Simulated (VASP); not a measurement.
# ZnSe2 (P4/mmm) in VASP: single point with PBE

Aim: the single point of ZnSe2 with PBE.

Everything below comes from runs of VASP 6.6.1. Logs are shortened: lines on timing, memory, paths and dates and some standing lists are left out, and cuts for length are marked.

### Step 1. The cell of the first run

The structure is tetragonal, space group P4/mmm (No. 123). Conventional cell: a = 4.783 Å, b = 4.783 Å, c = 3.205 Å, α = 90.00°, β = 90.00°, γ = 90.00°. Within 3.8 Å of Zn (site symmetry 4/mmm) lie 8 Se at 2.88 Å and 2 Zn at 3.21 Å. Se (site symmetry mmm) has 4 Zn at 2.88 Å and 6 Se at 3.21 to 3.38 Å within 3.8 Å.

### Step 2. Single point, PBE

Input file INCAR:

```
  ALGO = Normal
  EDIFF = 1E-7
  ENCUT = 520
  GGA = PE
  ISIF = 2
  ISMEAR = 0
  LASPH = T
  LCHARG = F
  LREAL = F
  LWAVE = F
  NBANDS = 19
  NELM = 80
  PREC = Accurate
  SIGMA = 0.1
```

Input file KPOINTS:

```
k-points
0
Gamma
  4 4 6
```

Input file POSCAR:

```
ZnSe2
1.0
    4.7833881500      0.0000000000      0.0000000000
    0.0000000000      4.7833881500      0.0000000000
    0.0000000000      0.0000000000      3.2050232700
Zn Se
1 2
Direct
    0.0000000000      0.0000000000      0.0000000000
    0.0000000000      0.5000000000      0.5000000000
    0.5000000000      0.0000000000      0.5000000000
```

Potentials or basis: VASP PAW PBE potentials, release 64 (Zn, Se).

The run is started by

```bash
$ cat potpaw_PBE.64/Zn/POTCAR potpaw_PBE.64/Se/POTCAR > POTCAR
$ mpirun -np 1 vasp_std > vasp.out
```

OUTCAR:

```text
EDIFF = 1E-7
   ENCUT = 520
   GGA = PE
   ISIF = 2
   ISMEAR = 0
   LASPH = T
   LREAL = F
   NELM = 80
   PREC = Accurate

 ion  position               nearest neighbor table
   1  0.000  0.000  0.000-   2 2.88   3 2.88   2 2.88   3 2.88   2 2.88   2 2.88   3 2.88   3 2.88

   2  0.000  0.500  0.500-   1 2.88   1 2.88   1 2.88   1 2.88
   3  0.500  0.000  0.500-   1 2.88   1 2.88   1 2.88   1 2.88

  LATTYP: Found a simple tetragonal cell.
 ALAT       =     4.7833881500
 C/A-ratio  =     0.6700320295

  Lattice vectors:

 A1 = (   4.7833881500,   0.0000000000,   0.0000000000)
 A2 = (   0.0000000000,   4.7833881500,   0.0000000000)
 A3 = (   0.0000000000,   0.0000000000,   3.2050232700)

Analysis of symmetry for initial positions (statically):
=====================================================================
 Subroutine PRICEL returns:
 Original cell was already a primitive cell.

 Routine SETGRP: Setting up the symmetry group for a
 simple tetragonal supercell.

 Subroutine GETGRP returns: Found 16 space group operations
 (whereof 16 operations were pure point group operations)
 out of a pool of 16 trial point group operations.

The static configuration has the point symmetry D_4h.

Analysis of symmetry for dynamics (positions and initial velocities):
=====================================================================
 Subroutine PRICEL returns:
 Original cell was already a primitive cell.

 Routine SETGRP: Setting up the symmetry group for a
 simple tetragonal supercell.

 Subroutine GETGRP returns: Found 16 space group operations
 (whereof 16 operations were pure point group operations)
 out of a pool of 16 trial point group operations.

The dynamic configuration has the point symmetry D_4h.

 Subroutine INISYM returns: Found 16 space group operations
 (whereof 16 operations are pure point group operations),
 and found     1 'primitive' translations

----------------------------------------------------------------------------------------

                                     Primitive cell

  volume of cell :      73.3335

  direct lattice vectors                    reciprocal lattice vectors
     4.783388150  0.000000000  0.000000000     0.209056838  0.000000000  0.000000000
     0.000000000  4.783388150  0.000000000     0.000000000  0.209056838  0.000000000
     0.000000000  0.000000000  3.205023270     0.000000000  0.000000000  0.312010215

  length of vectors
     4.783388150  4.783388150  3.205023270     0.209056838  0.209056838  0.312010215

  position of ions in fractional coordinates (direct lattice)
     0.000000000  0.000000000  0.000000000
     0.000000000  0.500000000  0.500000000
     0.500000000  0.000000000  0.500000000

  ion indices of the primitive-cell ions
   primitive index   ion index
                 1           1
                 2           2
                 3           3

----------------------------------------------------------------------------------------

 KPOINTS: k-points

Automatic generation of k-mesh.
 Grid dimensions read from file:
 generate k-points for:    4    4    6

 Generating k-lattice:

  Cartesian coordinates                     Fractional coordinates (reciprocal lattice)
     0.052264209  0.000000000  0.000000000     0.250000000  0.000000000  0.000000000
     0.000000000  0.052264209  0.000000000     0.000000000  0.250000000  0.000000000
     0.000000000  0.000000000  0.052001703     0.000000000  0.000000000  0.166666667

  Length of vectors
     0.052264209  0.052264209  0.052001703

  Shift w.r.t. Gamma in fractional coordinates (k-lattice)
     0.000000000  0.000000000  0.000000000

 Subroutine IBZKPT returns following result:
 ===========================================

 Found     24 irreducible k-points:

 Following reciprocal coordinates:
            Coordinates               Weight
  0.000000  0.000000  0.000000      1.000000
  0.250000  0.000000  0.000000      4.000000
  0.500000  0.000000  0.000000      2.000000
  0.250000  0.250000  0.000000      4.000000
  0.500000  0.250000  0.000000      4.000000
  0.500000  0.500000  0.000000      1.000000
[... 16 lines left out ...]
  0.500000  0.250000  0.500000      4.000000
  0.500000  0.500000  0.500000      1.000000
   k-points           NKPTS =     24   k-points in BZ     NKDIM =     24   number of bands    NBANDS=     19
   number of dos      NEDOS =    301   number of ions     NIONS =      3
   total plane-waves  NPLWV =  31104
   dimension x,y,z NGX =    36 NGY =   36 NGZ =   24
   dimension x,y,z NGXF=    72 NGYF=   72 NGZF=   48
   ions per type =               1   2
   NGX,Y,Z   is equivalent  to a cutoff of  12.51, 12.51, 12.45 a.u.
   NGXF,Y,Z  is equivalent  to a cutoff of  25.02, 25.02, 24.90 a.u.
 SYSTEM =  unknown system
   PREC   = accura    normal or accurate (medium, high low for compatibility)
   ISTART =      0    job   : 0-new  1-cont  2-samecut
   ICHARG =      2    charge: 1-file 2-atom 10-const
   ISPIN  =      1    spin polarized calculation?
   LNONCOLLINEAR =      F non collinear calculations
   LSORBIT =      F    spin-orbit coupling
   LASPH  =      T    aspherical Exc in radial PAW
   ENCUT  =  520.0 eV  38.22 Ry    6.18 a.u.   8.89  8.89  5.96*2*pi/ulx,y,z
   NELM   =     80;   NELMIN=  2; NELMDL= -5     # of ELM steps
   EDIFF  = 0.1E-06   stopping-criterion for ELM
   LREAL  =      F    real-space projection
   EDIFFG = 0.1E-05   stopping-criterion for IOM
   NSW    =      0    number of steps for IOM
   IBRION =     -1    ionic relax: 0-MD 1-quasi-New 2-CG
   NFREE  =      0    steps in history (QN), initial steepest desc. (CG)
   ISIF   =      2    stress and relaxation
   ISYM   =      2    0-nonsym 1-usesym 2-fastsym
   POTIM  = 0.5000    time-step for ionic-motion
   TEBEG  =    0.0;   TEEND  =   0.0 temperature during run
   PSTRESS=    0.0 pullay stress
   NELECT =      24.0000    total number of electrons
   NUPDOWN=      -1.0000    fix difference up-down
   EMIN   =  10.00;   EMAX   =-10.00  energy-range for DOS
   EFERMI =   0.00;   METHOD = LEGACY
   ISMEAR =     0;   SIGMA  =   0.10  broadening in eV -4-tet -1-fermi 0-gaus
   EFERMI_NEDOS =   21; number of points for ismear=-14 and -15
   IALGO  =     38    algorithm
   IMIX   =      4    mixing-type and parameters
     AMIX     =   0.40;   BMIX     =  1.00
     AMIX_MAG =   1.60;   BMIX_MAG =  1.00
  volume/ion in A,a.u.               =      24.44       164.96
  Fermi-wavevector in a.u.,A,eV,Ry     =   1.128178  2.131948 17.317311  1.272786
  Thomas-Fermi vector in A             =   2.264867
   LORBIT       =      0    0 simple, 1 ext, 2 COOP (PROOUT), +10 PAW based schemes
   GGA     = PE    functional components
   LHFCALC =     F    Hartree Fock is set to
   AEXX    =    0.0000 exact exchange contribution
   IVDW    =     0    specifies the selected vdW correction
   LEPSILON=     F    determine dielectric tensor
   LRPA    =     F    only Hartree local field effects (RPA)
 non-spin polarized calculation
 Gauss-broadening in eV      SIGMA  =   0.10
  energy-cutoff  :      520.00
  volume of cell :       73.33
 maximum number of plane-waves:      2008
 NGX is ok and might be reduce to    36
   NGX = 17   NGY = 17   NGZ = 11

 number of electron      24.0000034 magnetization

 Free energy of the ion-electron system (eV)
  ---------------------------------------------------
  ext. energy  EPLUGINS =         0.00000000
  ---------------------------------------------------
  free energy    TOTEN  =        -7.31817330 eV

  energy without entropy =       -7.30474139  energy(sigma->0) =       -7.31145735

 E-fermi :   2.1291     XC(G=0):  -9.3394

 val. band max:        2.1014621660   @ k =   0.2500   0.0000   0.1667
 cond. band min:       2.1764047343   @ k =   0.5000   0.2500   0.5000
 fundamental gap:      0.0749425684
 Fermi energy:         2.1290792968

 k-point     1 :       0.0000    0.0000    0.0000
  band No.  band energies     occupation
      1     -11.6710      2.00000
      2     -10.0123      2.00000
      3      -4.9166      2.00000
      4      -4.6808      2.00000
      5      -4.6609      2.00000
      6      -4.6609      2.00000
[... 11 lines left out ...]
     18      12.0143      0.00000
     19      12.1679      0.00000

 k-point     2 :       0.2500    0.0000    0.0000
  band No.  band energies     occupation
      1     -11.4469      2.00000
      2     -10.2603      2.00000
      3      -4.9394      2.00000
      4      -4.6974      2.00000
      5      -4.6741      2.00000
      6      -4.6625      2.00000
[... 11 lines left out ...]
     18      10.1488      0.00000
     19      12.1674      0.00000

 k-point     3 :       0.5000    0.0000    0.0000
  band No.  band energies     occupation
      1     -10.9511      2.00000
      2     -10.7848      2.00000
      3      -4.9915      2.00000
      4      -4.7573      2.00000
      5      -4.7129      2.00000
      6      -4.6871      2.00000
[... 11 lines left out ...]
     18      11.4706      0.00000
     19      11.6019      0.00000

 k-point     4 :       0.2500    0.2500    0.0000
  band No.  band energies     occupation
      1     -11.2542      2.00000
      2     -10.3952      2.00000
      3      -4.9717      2.00000
      4      -4.7202      2.00000
      5      -4.7108      2.00000
      6      -4.6740      2.00000
[... 407 lines left out ...]
     18       9.4039      0.00000
     19      11.2799      0.00000

 k-point    23 :       0.5000    0.2500    0.5000
  band No.  band energies     occupation
      1      -9.7412      2.00000
      2      -9.7375      2.00000
      3      -4.8397      2.00000
      4      -4.7698      2.00000
      5      -4.6613      2.00000
      6      -4.6197      2.00000
[... 11 lines left out ...]
     18      10.6605      0.00000
     19      12.4907      0.00000

 k-point    24 :       0.5000    0.5000    0.5000
  band No.  band energies     occupation
      1      -9.7143      2.00000
      2      -9.7143      2.00000
      3      -4.7009      2.00000
      4      -4.6655      2.00000
      5      -4.6187      2.00000
      6      -4.6187      2.00000
[... 11 lines left out ...]
     18      11.0914      0.00000
     19      11.6056      0.00000

------------------------ aborting loop because EDIFF is reached ----------------------------------------

  FORCE on cell =-STRESS in cart. coord.  units (eV):
  Direction    XX          YY          ZZ          XY          YZ          ZX
  --------------------------------------------------------------------------------------
  -------------------------------------------------------------------------------------
  Total       -2.6306596     -2.6306596     -1.2529445      0.0000000     -0.0000000      0.0000000
  in kB      -57.4741832    -57.4741832    -27.3741079      0.0000000     -0.0000000      0.0000000
  external PRESSURE =     -47.4408248 kB  Pullay stress =       0.0000000 kB

 VOLUME and BASIS-vectors are now :
 -----------------------------------------------------------------------------
  energy-cutoff  :      520.00
  volume of cell :       73.33
      direct lattice vectors                 reciprocal lattice vectors
     4.783388150  0.000000000  0.000000000     0.209056838  0.000000000  0.000000000
     0.000000000  4.783388150  0.000000000     0.000000000  0.209056838  0.000000000
     0.000000000  0.000000000  3.205023270     0.000000000  0.000000000  0.312010215

 POSITION                                       TOTAL-FORCE (eV/Angst)
 -----------------------------------------------------------------------------------
      0.00000      0.00000      0.00000         0.000000      0.000000      0.000000
      0.00000      2.39169      1.60251         0.000000      0.000000      0.000000
      2.39169      0.00000      1.60251         0.000000      0.000000      0.000000
 -----------------------------------------------------------------------------------
    total drift:                                0.000000     -0.000000      0.000000

  FREE ENERGIE OF THE ION-ELECTRON SYSTEM (eV)
  ---------------------------------------------------
  free  energy   TOTEN  =        -7.3181733040 eV

  energy  without entropy=       -7.3047413878  energy(sigma->0) =       -7.31145735
```

Run time: 19 s. Hardware: 1 thread of Intel Xeon Platinum 8375C at 2.90GHz (Ice Lake), shared host; peak memory 0.19 GiB.

Results:

```
Free energy            : -7.3182 eV
Pressure               : -4.7 GPa
Band gap on the k mesh : zero (band 12 reaches 3.39 eV, above the bottom of band 13 at 1.04 eV)
```

Levels at points of the mesh, in eV from the Fermi level:
```tsv
k point	band 8	band 9	band 10	band 11	band 12	band 13	band 14	band 15	band 16	band 17
(0.00, 0.00, 0.00)	-4.12	-4.12	-1.59	-0.30	-0.30	0.36	1.68	5.02	6.78	7.32
(0.50, 0.00, 0.00)	-4.61	-3.39	-2.06	-1.76	0.95	1.23	2.99	5.54	7.54	8.09
(0.50, 0.50, 0.00)	-6.61	-3.81	0.26	0.77	1.26	1.26	4.69	4.81	4.81	7.84
(0.00, 0.00, 0.50)	-5.47	-2.60	-2.11	-2.11	0.76	0.76	1.99	3.11	3.11	3.13
(0.50, 0.00, 0.50)	-4.56	-4.21	-2.68	-1.22	-0.87	-0.80	1.19	3.59	5.54	6.24
(0.50, 0.50, 0.50)	-4.69	-4.11	-4.11	-2.69	-1.60	0.81	1.50	4.37	7.75	8.96
```
